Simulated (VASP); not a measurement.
# MgB2 (P6/mmm) in VASP: notebook, part 2 of 2

VASP 6.6.1.

### 3 Relaxation of cell and atoms, LDA

This run uses another cell than the first one, of 9.68 Å³/atom.

File INCAR:

```
SYSTEM = MgB2
ALGO     = Normal         ! electronic algorithm
EDIFF    = 1E-7           ! SCF threshold, eV
EDIFFG   = -0.002         ! ionic threshold
ENCUT    = 600            ! plane-wave cutoff, eV
GGA_COMPAT= .FALSE.      
IBRION   = 2              ! ionic algorithm
ISIF     = 3              ! what is computed and relaxed
ISMEAR   = -1             ! smearing method
LASPH    = .TRUE.         ! aspherical terms in the spheres
LCHARG   = .FALSE.        ! write CHGCAR
LREAL    = .FALSE.        ! projectors in reciprocal space
LWAVE    = .FALSE.        ! write WAVECAR
NELM     = 120            ! most SCF steps
NELMIN   = 4            
NSW      = 100            ! ionic steps
PREC     = Accurate       ! precision mode
SIGMA    = 0.1            ! smearing width, eV
```

File KPOINTS:

```
k-points
0
G
  12 12 10
  0 0 0
```

File POSCAR:

```
MgB2
1.0
    3.0850000000      0.0000000000      0.0000000000
   -1.5425000000      2.6716883707      0.0000000000
    0.0000000000      0.0000000000      3.5230000000
Mg B
1 2
Direct
    0.0000000000      0.0000000000      0.0000000000
    0.3333333333      0.6666666667      0.5000000000
    0.6666666667      0.3333333333      0.5000000000
```

Potentials or basis: VASP PAW LDA potentials, release 64 (Mg, B).

Run with:

```bash
cat potpaw_LDA.64/Mg/POTCAR potpaw_LDA.64/B/POTCAR > POTCAR
mpirun -np 1 vasp_std > vasp.out
```

OUTCAR:

```text
SYSTEM = MgB2
   EDIFF = 1E-7
   EDIFFG = -0.002
   ENCUT = 600
   IBRION = 2
   ISIF = 3
   ISMEAR = -1
   LASPH = .TRUE.
   LREAL = .FALSE.
   NELM = 120
   NELMIN = 4
   NSW = 100
   PREC = Accurate

 ion  position               nearest neighbor table
   1  0.000  0.000  0.000-   2 2.51   3 2.51   2 2.51   3 2.51   3 2.51   3 2.51   2 2.51   2 2.51
                             3 2.51   3 2.51   2 2.51   2 2.51
   2  0.333  0.667  0.500-   3 1.78   3 1.78   3 1.78   1 2.51   1 2.51   1 2.51   1 2.51   1 2.51
                             1 2.51
   3  0.667  0.333  0.500-   2 1.78   2 1.78   2 1.78   1 2.51   1 2.51   1 2.51   1 2.51   1 2.51
                             1 2.51

  LATTYP: Found a hexagonal cell.
 ALAT       =     3.0850000000
 C/A-ratio  =     1.1419773096

  Lattice vectors:

 A1 = (   3.0850000000,   0.0000000000,   0.0000000000)
 A2 = (  -1.5425000000,   2.6716883707,   0.0000000000)
 A3 = (   0.0000000000,   0.0000000000,   3.5230000000)

Analysis of symmetry for initial positions (statically):
=====================================================================
 Subroutine PRICEL returns:
 Original cell was already a primitive cell.

 Routine SETGRP: Setting up the symmetry group for a
 hexagonal supercell.

 Subroutine GETGRP returns: Found 24 space group operations
 (whereof 24 operations were pure point group operations)
 out of a pool of 24 trial point group operations.

The static configuration has the point symmetry D_6h.

Analysis of symmetry for dynamics (positions and initial velocities):
=====================================================================
 Subroutine PRICEL returns:
 Original cell was already a primitive cell.

 Routine SETGRP: Setting up the symmetry group for a
 hexagonal supercell.

 Subroutine GETGRP returns: Found 24 space group operations
 (whereof 24 operations were pure point group operations)
 out of a pool of 24 trial point group operations.

[... 135 lines left out ...]
  energy-cutoff  :      600.00
  volume of cell :       29.04
 maximum number of plane-waves:       986
 NGX is ok and might be reduce to    28

--------------------------------------- Ionic step        1  -------------------------------------------

 number of electron       8.0000000 magnetization

 Free energy of the ion-electron system (eV)
  ---------------------------------------------------
  ext. energy  EPLUGINS =         0.00000000
  ---------------------------------------------------
  free energy    TOTEN  =       -17.25825259 eV

  energy without entropy =      -17.23357954  energy(sigma->0) =      -17.24591607

------------------------ aborting loop because EDIFF is reached ----------------------------------------

  FORCE on cell =-STRESS in cart. coord.  units (eV):
  Direction    XX          YY          ZZ          XY          YZ          ZX
  --------------------------------------------------------------------------------------
  -------------------------------------------------------------------------------------
  Total       -1.5802311     -1.5802311     -1.2792438      0.0000000     -0.0000000      0.0000000
  in kB      -87.1921900    -87.1921900    -70.5846543      0.0000000     -0.0000000      0.0000000
  external PRESSURE =     -81.6563448 kB  Pullay stress =       0.0000000 kB
[... 135 lines left out ...]
--------------------------------------- Ionic step        5  -------------------------------------------

 number of electron       8.0000000 magnetization

 Free energy of the ion-electron system (eV)
  ---------------------------------------------------
  ext. energy  EPLUGINS =         0.00000000
  ---------------------------------------------------
  free energy    TOTEN  =       -17.29954097 eV

  energy without entropy =      -17.27609497  energy(sigma->0) =      -17.28781797

 E-fermi :   5.5834     XC(G=0): -11.3206

 val. band max:        5.5145085492   @ k =   0.0833  -0.0000   0.2000
 cond. band min:       5.6578458833   @ k =   0.0833  -0.0000   0.3000
 fundamental gap:      0.1433373340
 Fermi energy:         5.5833839627

 k-point     1 :       0.0000    0.0000    0.0000
  band No.  band energies     occupation
      1      -7.0039      2.00000
      2       2.6422      2.00000
      3       5.9728      0.03993
      4       5.9728      0.03993
      5       7.5104      0.00000
      6      12.0635      0.00000
      7      12.0635      0.00000
      8      14.3486      0.00000
[... 243 lines left out ...]
 k-point    24 :       0.3333   -0.0000    0.1000
  band No.  band energies     occupation
      1      -4.9722      2.00000
      2       0.5186      2.00000
      3       3.8430      2.00000
      4       3.8549      2.00000
      5       9.4953      0.00000
      6      10.4843      0.00000
      7      11.3885      0.00000
      8      15.2890      0.00000

 [... further k-points ...]

------------------------ aborting loop because EDIFF is reached ----------------------------------------

  FORCE on cell =-STRESS in cart. coord.  units (eV):
  Direction    XX          YY          ZZ          XY          YZ          ZX
  --------------------------------------------------------------------------------------
  -------------------------------------------------------------------------------------
  Total        0.0055585      0.0055585      0.0017463     -0.0000000     -0.0000000      0.0000000
  in kB        0.3243469      0.3243469      0.1018994     -0.0000000     -0.0000000      0.0000000
  external PRESSURE =       0.2501977 kB  Pullay stress =       0.0000000 kB
[... 18 lines left out ...]
  FREE ENERGIE OF THE ION-ELECTRON SYSTEM (eV)
  ---------------------------------------------------
  free  energy   TOTEN  =       -17.2995409695 eV

  energy  without entropy=      -17.2760949733  energy(sigma->0) =      -17.28781797

 reached required accuracy - stopping structural energy minimisation
```

OSZICAR:

```text
N       E                     dE             d eps       ncg     rms          rms(c)
DAV:   1     0.704664375287E+01    0.70466E+01   -0.43265E+03  1888   0.950E+02
DAV:   2    -0.187780699077E+02   -0.25825E+02   -0.24560E+02  2688   0.122E+02
DAV:   3    -0.190963700776E+02   -0.31830E+00   -0.31733E+00  2360   0.163E+01
DAV:   4    -0.190967834955E+02   -0.41342E-03   -0.41340E-03  2920   0.544E-01
[... 36 lines left out ...]
DAV:   1    -0.172996448143E+02   -0.19909E-03   -0.39153E-03  2488   0.486E-01    0.398E-02
DAV:   2    -0.172995530168E+02    0.91797E-04   -0.21174E-04  2424   0.920E-02    0.144E-02
DAV:   3    -0.172995412864E+02    0.11730E-04   -0.48072E-05  2256   0.394E-02    0.281E-03
DAV:   4    -0.172995410021E+02    0.28432E-06   -0.16979E-06  2120   0.101E-02    0.750E-04
DAV:   5    -0.172995409695E+02    0.32599E-07   -0.12185E-07  1728   0.212E-03
   5 F= -.17299541E+02 E0= -.17287818E+02  d E =-.162874E-02
```

CONTCAR:

```text
MgB2
   1.00000000000000
     3.0341686895388027   -0.0000000000000000   -0.0000000000000000
    -1.5170843447694013    2.6276671645317067   -0.0000000000000000
    -0.0000000000000000   -0.0000000000000000    3.4439069132294029
  Mg              B
     1     2
Direct
     0.0000000000000000    0.0000000000000000    1.0000000000000000
     0.3333333332999970    0.6666666667000030    0.5000000000000000
     0.6666666667000030    0.3333333332999970    0.5000000000000000

  0.00000000E+00  0.00000000E+00  0.00000000E+00
  0.00000000E+00  0.00000000E+00  0.00000000E+00
  0.00000000E+00  0.00000000E+00  0.00000000E+00
```

Wall time 85 s (1 thread of Intel Xeon 8481C, shared host); peak memory 0.18 GiB.

Results:

* Free energy: -17.2995 eV
* Relaxed volume: 9.15 Å³/atom
* Relaxed cell: a = 3.034 Å, b = 3.034 Å, c = 3.444 Å, α = 90.00°, β = 90.00°, γ = 120.00°
* Space group after relaxing (to 0.1 Å): P6/mmm (No. 191)
* Energy gained by relaxing: 13.8 meV/atom
* Ionic steps: 5
* Pressure after relaxing: 0.0 GPa
* Band gap on the k mesh: zero (bands 4 and 5 overlap by 3.98 eV)

The path:
```
step  energy change (eV)  largest force (eV/Å)  pressure (GPa)  volume (Å³)
   1              0.0000                0.0000           -8.17        29.04
   2             -0.0337                0.0000            3.35        27.01
   3             -0.0397                0.0000           -0.12        27.55
   4             -0.0412                0.0000           -0.01        27.48
   5             -0.0413                0.0000            0.03        27.46
```

Final structure:
```xyz
3
Lattice="3.0342 0.0000 0.0000 -1.5171 2.6277 0.0000 0.0000 0.0000 3.4439" Properties=species:S:1:pos:R:3 pbc="T T T"
Mg    0.0000    0.0000    3.4439
B     0.0000    1.7518    1.7220
B     1.5171    0.8759    1.7220
```

Levels at points of the mesh, in eV from the Fermi level:
| k point | band 2 | band 3 | band 4 | band 5 | band 6 | band 7 |
| --- | --- | --- | --- | --- | --- | --- |
| (0.00, 0.00, 0.00) | -2.94 | 0.39 | 0.39 | 1.93 | 6.48 | 6.48 |
| (0.50, 0.00, 0.00) | -7.98 | -2.23 | 0.27 | 3.25 | 4.03 | 5.70 |
| (0.00, 0.00, 0.50) | -7.64 | 0.80 | 0.80 | 6.80 | 6.80 | 8.19 |
| (0.50, 0.00, 0.50) | -7.00 | -3.67 | -1.93 | -1.32 | 6.14 | 9.10 |

LDA usually gives volumes a few per cent too small. Zero-point motion and thermal expansion aren't in these numbers.

The gap in the log of VASP goes by the Fermi energy; the results here count the filled bands.